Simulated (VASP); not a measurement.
Write the native input for VASP 6.6.1 that does the following.

```
Task                   : single point
Functional             : PBE
Potentials or basis    : VASP PAW PBE potentials, release 64 (Ta_pv)
Cutoff                 : 500 eV
k mesh                 : 20 × 20 × 20
Occupations            : fermi-dirac, width 0.1 eV
Spin                   : no spin polarisation
Dipole correction      : no
Further INCAR settings : ALGO = Normal; EDIFF = 1e-06; NBANDS = 12
```

The structure of Ta lies in POSCAR:

```
Ta
1.0
    1.6518582178      1.6518582178      1.6518582178
   -1.6518582178      1.6518582178      1.6518582178
   -1.6518582178     -1.6518582178      1.6518582178
Ta
1
Direct
    0.0000000000      0.0000000000      0.0000000000
```

These files were run (other wordings do the same):

INCAR

```
SYSTEM = Ta
PREC = Accurate
ENCUT = 500
EDIFF = 1E-6
ISMEAR = -1
SIGMA = 0.1
LREAL = .FALSE.
LASPH = .TRUE.
NELM = 120
ALGO = Normal
ISIF = 2
LWAVE = .FALSE.
LCHARG = .FALSE.
GGA = PE
NBANDS = 12
GGA_COMPAT = .FALSE.
```

KPOINTS

```
Automatic mesh
0
G
  20 20 20
  0 0 0
```

Potentials or basis: VASP PAW PBE potentials, release 64 (Ta_pv).

Launch:

```sh
$ cat potpaw_PBE.64/Ta_pv/POTCAR > POTCAR
$ mpirun -np 1 vasp_std > vasp.out
```

Results of the run:

```
Pressure               : 3.1 GPa
Band gap on the k mesh : zero (an odd number of electrons rules out a gap without spin polarisation)
```

Caveat: the cell stands under pressure; spin-orbit coupling is left out, which moves the levels of the heavy elements.

Run time: 51 s on 1 thread of Intel(R) Xeon(R) Processor (Emerald Rapids), on a shared host, peak memory 0.18 GiB.
